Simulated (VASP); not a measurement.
# Li3H2 in VASP: notebook

The runs below take Li3H2 through relaxation of cell and atoms, single point, with PBE.

Everything below comes from runs of VASP 6.6.1. Logs are shortened: lines on timing, memory, paths and dates and some standing lists are left out, and cuts for length are marked.

**1. The cell of the first run**

The structure is hexagonal, space group P6/mmm (No. 191). The conventional cell has a = 4.198 Å, b = 4.198 Å, c = 3.325 Å, α = 90.00°, β = 90.00°, γ = 120.00°. Li (site symmetry mmm) has 4 Li at 2.10 Å and 4 H at 2.34 Å within 2.8 Å. Within 1.7 Å of H (site symmetry 6mm) lie 1 H at 1.27 Å.

The cell was generated, and may not be a known phase.

**2. Relaxation of cell and atoms, PBE**

INCAR

```
PREC = Accurate ; ENCUT = 750
EDIFF = 1E-7 ; ISMEAR = 0
SIGMA = 0.2 ; LREAL = False
LASPH = True ; NELM = 120
ALGO = Normal ; ISIF = 3
LWAVE = False ; LCHARG = False
GGA = PE ; IBRION = 2
NSW = 36 ; EDIFFG = -0.08
GGA_COMPAT = False ; NELMIN = 4
```

KPOINTS

```
regular mesh
0
Gamma
  5 5 5
```

POSCAR

```
Li3H2
1.0
    4.1979915600      0.0000000000      0.0000000000
   -2.0989957800      3.6355673400      0.0000000000
    0.0000000000      0.0000000000      3.3247257300
Li H
3 2
Direct
    0.5000000000      0.0000000000      0.0000000000
    0.0000000000      0.5000000000      0.0000000000
    0.5000000000      0.5000000000      0.0000000000
    0.0000000000      0.0000000000      0.6910668400
    0.0000000000      0.0000000000      0.3089331600
```

Potentials or basis: VASP PAW PBE potentials, release 64 (Li_sv, H).

On the command line:

```console
cat potpaw_PBE.64/Li_sv/POTCAR potpaw_PBE.64/H/POTCAR > POTCAR
mpirun -np 1 vasp_std > vasp.out
```

OUTCAR:

```text
PREC = Accurate
   ENCUT = 750
   EDIFF = 1E-7
   ISMEAR = 0
   LREAL = False
   LASPH = True
   NELM = 120
   ISIF = 3
   GGA = PE
   IBRION = 2
   NSW = 36
   EDIFFG = -0.08
   NELMIN = 4

 ion  position               nearest neighbor table
   1  0.500  0.000  0.000-   2 2.10   3 2.10   3 2.10   2 2.10
   2  0.000  0.500  0.000-   3 2.10   3 2.10   1 2.10   1 2.10
   3  0.500  0.500  0.000-   2 2.10   2 2.10   1 2.10   1 2.10
   4  0.000  0.000  0.691-
   5  0.000  0.000  0.309-

  LATTYP: Found a hexagonal cell.
 ALAT       =     4.1979915600
 C/A-ratio  =     0.7919800892

  Lattice vectors:

 A1 = (   4.1979915600,   0.0000000000,   0.0000000000)
 A2 = (  -2.0989957800,   3.6355673400,   0.0000000000)
 A3 = (   0.0000000000,   0.0000000000,   3.3247257300)

Analysis of symmetry for initial positions (statically):
=====================================================================
 Subroutine PRICEL returns:
 Original cell was already a primitive cell.

 Routine SETGRP: Setting up the symmetry group for a
 hexagonal supercell.

 Subroutine GETGRP returns: Found 24 space group operations
 (whereof 24 operations were pure point group operations)
 out of a pool of 24 trial point group operations.

The static configuration has the point symmetry D_6h.

Analysis of symmetry for dynamics (positions and initial velocities):
=====================================================================
 Subroutine PRICEL returns:
 Original cell was already a primitive cell.

 Routine SETGRP: Setting up the symmetry group for a
 hexagonal supercell.

 Subroutine GETGRP returns: Found 24 space group operations
 (whereof 24 operations were pure point group operations)
 out of a pool of 24 trial point group operations.

The dynamic configuration has the point symmetry D_6h.

 Subroutine INISYM returns: Found 24 space group operations
 (whereof 24 operations are pure point group operations),
 and found     1 'primitive' translations

----------------------------------------------------------------------------------------

                                     Primitive cell

  volume of cell :      50.7422

  direct lattice vectors                    reciprocal lattice vectors
     4.197991560  0.000000000  0.000000000     0.238209150  0.137530117  0.000000000
    -2.098995780  3.635567340  0.000000000     0.000000000  0.275060233  0.000000000
     0.000000000  0.000000000  3.324725730     0.000000000  0.000000000  0.300776690

  length of vectors
     4.197991560  4.197991564  3.324725730     0.275060233  0.275060233  0.300776690

  position of ions in fractional coordinates (direct lattice)
     0.500000000  0.000000000  0.000000000
     0.000000000  0.500000000  0.000000000
     0.500000000  0.500000000  0.000000000
     0.000000000  0.000000000  0.691066840
     0.000000000  0.000000000  0.308933160

  ion indices of the primitive-cell ions
   primitive index   ion index
                 1           1
                 2           2
                 3           3
                 4           4
                 5           5

----------------------------------------------------------------------------------------

 KPOINTS: regular mesh

Automatic generation of k-mesh.
 Grid dimensions read from file:
 generate k-points for:    5    5    5

 Generating k-lattice:

  Cartesian coordinates                     Fractional coordinates (reciprocal lattice)
     0.047641830  0.027506023  0.000000000     0.200000000  0.000000000  0.000000000
     0.000000000  0.055012047  0.000000000     0.000000000  0.200000000  0.000000000
     0.000000000  0.000000000  0.060155338     0.000000000  0.000000000  0.200000000

  Length of vectors
     0.055012047  0.055012047  0.060155338

  Shift w.r.t. Gamma in fractional coordinates (k-lattice)
     0.000000000  0.000000000  0.000000000

 Subroutine IBZKPT returns following result:
 ===========================================

 Found     15 irreducible k-points:

 Following reciprocal coordinates:
            Coordinates               Weight
  0.000000  0.000000  0.000000      1.000000
  0.200000  0.000000  0.000000      6.000000
  0.400000  0.000000  0.000000      6.000000
  0.200000  0.200000  0.000000      6.000000
  0.400000  0.200000  0.000000      6.000000
  0.000000  0.000000  0.200000      2.000000
  0.200000  0.000000  0.200000     12.000000
  0.400000  0.000000  0.200000     12.000000
  0.200000  0.200000  0.200000     12.000000
  0.400000  0.200000  0.200000     12.000000
  0.000000  0.000000  0.400000      2.000000
  0.200000  0.000000  0.400000     12.000000
  0.400000  0.000000  0.400000     12.000000
  0.200000  0.200000  0.400000     12.000000
  0.400000  0.200000  0.400000     12.000000
   k-points           NKPTS =     15   k-points in BZ     NKDIM =     15   number of bands    NBANDS=      9
   number of dos      NEDOS =    301   number of ions     NIONS =      5
   total plane-waves  NPLWV =  48000
   dimension x,y,z NGX =    40 NGY =   40 NGZ =   30
   dimension x,y,z NGXF=    80 NGYF=   80 NGZF=   60
   ions per type =               3   2
   NGX,Y,Z   is equivalent  to a cutoff of  15.84, 15.84, 15.00 a.u.
   NGXF,Y,Z  is equivalent  to a cutoff of  31.68, 31.68, 30.00 a.u.
 SYSTEM =  unknown system
   PREC   = accura    normal or accurate (medium, high low for compatibility)
   ISTART =      0    job   : 0-new  1-cont  2-samecut
   ICHARG =      2    charge: 1-file 2-atom 10-const
   ISPIN  =      1    spin polarized calculation?
   LNONCOLLINEAR =      F non collinear calculations
   LSORBIT =      F    spin-orbit coupling
   LASPH  =      T    aspherical Exc in radial PAW
   ENCUT  =  750.0 eV  55.12 Ry    7.42 a.u.   9.37  9.37  7.42*2*pi/ulx,y,z
   NELM   =    120;   NELMIN=  4; NELMDL= -5     # of ELM steps
   EDIFF  = 0.1E-06   stopping-criterion for ELM
   LREAL  =      F    real-space projection
   EDIFFG = -.8E-01   stopping-criterion for IOM
   NSW    =     36    number of steps for IOM
   IBRION =      2    ionic relax: 0-MD 1-quasi-New 2-CG
   NFREE  =      1    steps in history (QN), initial steepest desc. (CG)
   ISIF   =      3    stress and relaxation
   ISYM   =      2    0-nonsym 1-usesym 2-fastsym
   POTIM  = 0.5000    time-step for ionic-motion
   TEBEG  =    0.0;   TEEND  =   0.0 temperature during run
   PSTRESS=    0.0 pullay stress
   NELECT =      11.0000    total number of electrons
   NUPDOWN=      -1.0000    fix difference up-down
   EMIN   =  10.00;   EMAX   =-10.00  energy-range for DOS
   EFERMI =   0.00;   METHOD = LEGACY
   ISMEAR =     0;   SIGMA  =   0.20  broadening in eV -4-tet -1-fermi 0-gaus
   EFERMI_NEDOS =   21; number of points for ismear=-14 and -15
   IALGO  =     38    algorithm
   IMIX   =      4    mixing-type and parameters
     AMIX     =   0.40;   BMIX     =  1.00
     AMIX_MAG =   1.60;   BMIX_MAG =  1.00
  volume/ion in A,a.u.               =      10.15        68.49
  Fermi-wavevector in a.u.,A,eV,Ry     =   0.983443  1.858438 13.159013  0.967160
  Thomas-Fermi vector in A             =   2.114601
   LORBIT       =      0    0 simple, 1 ext, 2 COOP (PROOUT), +10 PAW based schemes
   GGA     = PE    functional components
   LHFCALC =     F    Hartree Fock is set to
   AEXX    =    0.0000 exact exchange contribution
   IVDW    =     0    specifies the selected vdW correction
   LEPSILON=     F    determine dielectric tensor
   LRPA    =     F    only Hartree local field effects (RPA)
 conjugate gradient relaxation of ions
 non-spin polarized calculation
 Gauss-broadening in eV      SIGMA  =   0.20
  energy-cutoff  :      750.00
  volume of cell :       50.74
 maximum number of plane-waves:      2397
 NGX is ok and might be reduce to    40

--------------------------------------- Ionic step        1  -------------------------------------------

 number of electron      10.9999994 magnetization

 Free energy of the ion-electron system (eV)
  ---------------------------------------------------
  ext. energy  EPLUGINS =         0.00000000
  ---------------------------------------------------
  free energy    TOTEN  =        -8.22115376 eV

  energy without entropy =       -8.19058858  energy(sigma->0) =       -8.20587117

------------------------ aborting loop because EDIFF is reached ----------------------------------------

  FORCE on cell =-STRESS in cart. coord.  units (eV):
  Direction    XX          YY          ZZ          XY          YZ          ZX
  --------------------------------------------------------------------------------------
  -------------------------------------------------------------------------------------
  Total        7.0190251      7.0190251     -6.3200037      0.0000000     -0.0000000      0.0000000
  in kB      221.6245158    221.6245163   -199.5530333      0.0000000     -0.0000000      0.0000000
  external PRESSURE =      81.2319996 kB  Pullay stress =       0.0000000 kB
[... 98 lines left out ...]
  FREE ENERGIE OF THE ION-ELECTRON SYSTEM (eV)
  ---------------------------------------------------
  free  energy   TOTEN  =       -10.0431086110 eV

  energy  without entropy=       -9.9955317896  energy(sigma->0) =      -10.01932020

[... ionic steps 4 to 18 ...]

--------------------------------------- Ionic step       19  -------------------------------------------

 number of electron      11.0000028 magnetization

------------------------ aborting loop because EDIFF is reached ----------------------------------------

  FORCE on cell =-STRESS in cart. coord.  units (eV):
  Direction    XX          YY          ZZ          XY          YZ          ZX
  --------------------------------------------------------------------------------------
  -------------------------------------------------------------------------------------
  Total       -0.8329198     -0.8329198      0.2681402      0.0000000      0.0000000      0.0000000
  in kB      -15.5424995    -15.5424995      5.0035657      0.0000000      0.0000000      0.0000000
  external PRESSURE =      -8.6938111 kB  Pullay stress =       0.0000000 kB
[... 63 lines left out ...]
  energy  without entropy=      -11.1910672945  energy(sigma->0) =      -11.20225786

--------------------------------------- Ionic step       21  -------------------------------------------

 number of electron      11.0000026 magnetization

 Free energy of the ion-electron system (eV)
  ---------------------------------------------------
  ext. energy  EPLUGINS =         0.00000000
  ---------------------------------------------------
  free energy    TOTEN  =       -11.21865489 eV

  energy without entropy =      -11.19824532  energy(sigma->0) =      -11.20845010

 E-fermi :   0.4947     XC(G=0):  -6.7181

 val. band max:        0.3925625332   @ k =   0.4000   0.2000   0.4000
 cond. band min:       0.5417566622   @ k =   0.2000   0.0000   0.2000
 fundamental gap:      0.1491941291
 Fermi energy:         0.4946942591

 k-point     1 :       0.0000    0.0000    0.0000
  band No.  band energies     occupation
      1     -46.5983      2.00000
      2     -46.5806      2.00000
      3     -46.5806      2.00000
      4      -8.5266      2.00000
      5      -1.6809      2.00000
      6       0.2974      1.83706
      7       1.0997      0.00002
      8       1.0997      0.00002
      9       3.5434      0.00000
[... 198 lines left out ...]
  FREE ENERGIE OF THE ION-ELECTRON SYSTEM (eV)
  ---------------------------------------------------
  free  energy   TOTEN  =       -11.2186548876 eV

  energy  without entropy=      -11.1982453159  energy(sigma->0) =      -11.20845010

 reached required accuracy - stopping structural energy minimisation
```

It took 3.4 min on 1 thread of Intel Xeon 8481C, shared host; peak memory 0.2 GiB.

Results:

| Item | Value |
| --- | --- |
| Free energy | -11.2187 eV |
| Relaxed volume | 16.69 Å³/atom |
| Relaxed cell | a = 5.760 Å, b = 5.760 Å, c = 2.904 Å, α = 90.00°, β = 90.00°, γ = 120.00° |
| Space group after relaxing (to 0.1 Å) | P6/mmm (No. 191) |
| Pressure after relaxing | -0.1 GPa |
| Largest force after relaxing | 0.012 eV/Å |
| Band gap on the k mesh | zero (an odd number of electrons rules out a gap without spin polarisation) |

Forces in eV/Å, atoms in the order of the input:
```
Li   0.000  0.000  0.000
Li   0.000  0.000  0.000
Li   0.000  0.000  0.000
H    0.000  0.000 -0.012
H    0.000  0.000  0.012
```

Final structure:
```yaml
crystal:
  lattice:
    - [5.76041, 0.00000, 0.00000]
    - [-2.88021, 4.98866, 0.00000]
    - [0.00000, 0.00000, 2.90402]
  atoms:
    - { symbol: Li, position: [0.50000, 0.00000, 0.00000] }
    - { symbol: Li, position: [0.00000, 0.50000, 0.00000] }
    - { symbol: Li, position: [0.50000, 0.50000, 0.00000] }
    - { symbol: H, position: [0.00000, 0.00000, 0.63015] }
    - { symbol: H, position: [0.00000, 0.00000, 0.36985] }
```

Caveat: the k points lie up to 0.43 Å⁻¹ apart in the final cell, too coarse for converged energies and pressures of a metal; the volume moved by over 15 % at a fixed basis, so the end points are rough.

**3. Single point, PBE**

This run uses another cell than the first one, of 11.74 Å³/atom.

INCAR

```
ALGO = Normal
EDIFF = 1E-6
ENCUT = 750
GGA = PE
GGA_COMPAT = False
ISIF = 2
ISMEAR = 0
LASPH = True
LCHARG = False
LREAL = False
LWAVE = False
NBANDS = 14
NELM = 120
PREC = Accurate
SIGMA = 0.2
```

KPOINTS

```
k-points
0
Gamma
  5 5 4
```

POSCAR

```
Li3H2
1.0
    5.1255921009      0.0000000035      0.0000000000
   -2.5627960535      4.4388929670      0.0000000000
    0.0000000000      0.0000000000      2.5807769829
Li H
3 2
Direct
    0.5000000000      0.0000000000      0.9371096323
    0.0000000000      0.5000000000      0.9371096323
    0.5000000000      0.5000000000      0.9371096323
    0.3333333333      0.6666666667      0.4370570565
    0.6666666667      0.3333333333      0.4370570565
```

Potentials or basis: VASP PAW PBE potentials, release 64 (Li_sv, H).

On the command line:

```console
cat potpaw_PBE.64/Li_sv/POTCAR potpaw_PBE.64/H/POTCAR > POTCAR
mpirun -np 1 vasp_std > vasp.out
```

OUTCAR:

```text
EDIFF = 1E-6
   ENCUT = 750
   GGA = PE
   ISIF = 2
   ISMEAR = 0
   LASPH = True
   LREAL = False
   NELM = 120
   PREC = Accurate

 ion  position               nearest neighbor table
   1  0.500  0.000  0.937-   2 2.56   2 2.56   3 2.56   3 2.56
   2  0.000  0.500  0.937-   1 2.56   1 2.56   3 2.56   3 2.56
   3  0.500  0.500  0.937-   1 2.56   1 2.56   2 2.56   2 2.56
   4  0.333  0.667  0.437-
   5  0.667  0.333  0.437-

  LATTYP: Found a hexagonal cell.
 ALAT       =     5.1255921009
 C/A-ratio  =     0.5035080693

  Lattice vectors:

 A1 = (   5.1255921009,   0.0000000035,   0.0000000000)
 A2 = (  -2.5627960535,   4.4388929670,   0.0000000000)
 A3 = (   0.0000000000,   0.0000000000,   2.5807769829)

Analysis of symmetry for initial positions (statically):
=====================================================================
 Subroutine PRICEL returns:
 Original cell was already a primitive cell.

[... 181 lines left out ...]
      7       2.5425      0.00000
      8       3.3144      0.00000
      9       5.1692      0.00000
     10       5.1692      0.00000
     11      13.6210      0.00000
     12      14.5694      0.00000
     13      14.6423      0.00000
     14      14.6423      0.00000
[... 224 lines left out ...]
      1     -45.7148      2.00000
      2     -45.7031      2.00000
      3     -45.6805      2.00000
      4      -2.8742      2.00000
      5      -2.3044      2.00000
      6       3.9488      0.00000
      7       4.0547      0.00000
      8       4.0884      0.00000
      9       4.9914      0.00000
     10       6.7324      0.00000
     11       8.2769      0.00000
     12       8.6090      0.00000
     13       9.9556      0.00000
     14      10.1907      0.00000

------------------------ aborting loop because EDIFF is reached ----------------------------------------

  FORCE on cell =-STRESS in cart. coord.  units (eV):
  Direction    XX          YY          ZZ          XY          YZ          ZX
  --------------------------------------------------------------------------------------
  -------------------------------------------------------------------------------------
  Total        0.2028402      0.2028402     -0.1775013     -0.0000000      0.0000000      0.0000000
  in kB        5.5347182      5.5347182     -4.8433166     -0.0000000      0.0000000      0.0000000
  external PRESSURE =       2.0753733 kB  Pullay stress =       0.0000000 kB

 VOLUME and BASIS-vectors are now :
 -----------------------------------------------------------------------------
  energy-cutoff  :      750.00
  volume of cell :       58.72
      direct lattice vectors                 reciprocal lattice vectors
     5.125592101  0.000000003  0.000000000     0.195099411  0.112640698  0.000000000
    -2.562796054  4.438892967  0.000000000    -0.000000000  0.225281395  0.000000000
     0.000000000  0.000000000  2.580776983     0.000000000  0.000000000  0.387480207

 POSITION                                       TOTAL-FORCE (eV/Angst)
 -----------------------------------------------------------------------------------
      2.56280      0.00000      2.41847         0.000000      0.000000     -0.000151
     -1.28140      2.21945      2.41847        -0.000000     -0.000000     -0.000151
      1.28140      2.21945      2.41847         0.000000      0.000000     -0.000151
     -0.00000      2.95926      1.12795        -0.000000      0.000000      0.000226
      2.56280      1.47963      1.12795         0.000000     -0.000000      0.000226
 -----------------------------------------------------------------------------------
    total drift:                                0.000000      0.000000      0.000196

  FREE ENERGIE OF THE ION-ELECTRON SYSTEM (eV)
  ---------------------------------------------------
  free  energy   TOTEN  =       -13.4576100836 eV

  energy  without entropy=      -13.4308881641  energy(sigma->0) =      -13.44424912
```

Wall time 14 s (1 thread of Intel Xeon 8481C, shared host); peak memory 0.22 GiB.

Results:

- Free energy: -13.4576 eV
- Pressure: 0.2 GPa
- Band gap on the k mesh: zero (an odd number of electrons rules out a gap without spin polarisation)

Levels at points of the mesh, in eV from the Fermi level:
| k point | band 2 | band 3 | band 4 | band 5 | band 6 | band 7 | band 8 | band 9 |
| --- | --- | --- | --- | --- | --- | --- | --- | --- |
| (0.00, 0.00, 0.00) | -47.20 | -47.20 | -7.03 | -5.75 | 1.06 | 1.06 | 1.83 | 3.69 |
| (0.00, 0.00, 0.50) | -47.16 | -47.16 | -5.32 | -2.24 | 1.93 | 2.35 | 3.91 | 3.91 |

Caveat: the k points lie up to 0.61 Å⁻¹ apart, too coarse for converged energies and pressures of a metal.

The gap in the log of VASP goes by the Fermi energy; the results here count the filled bands.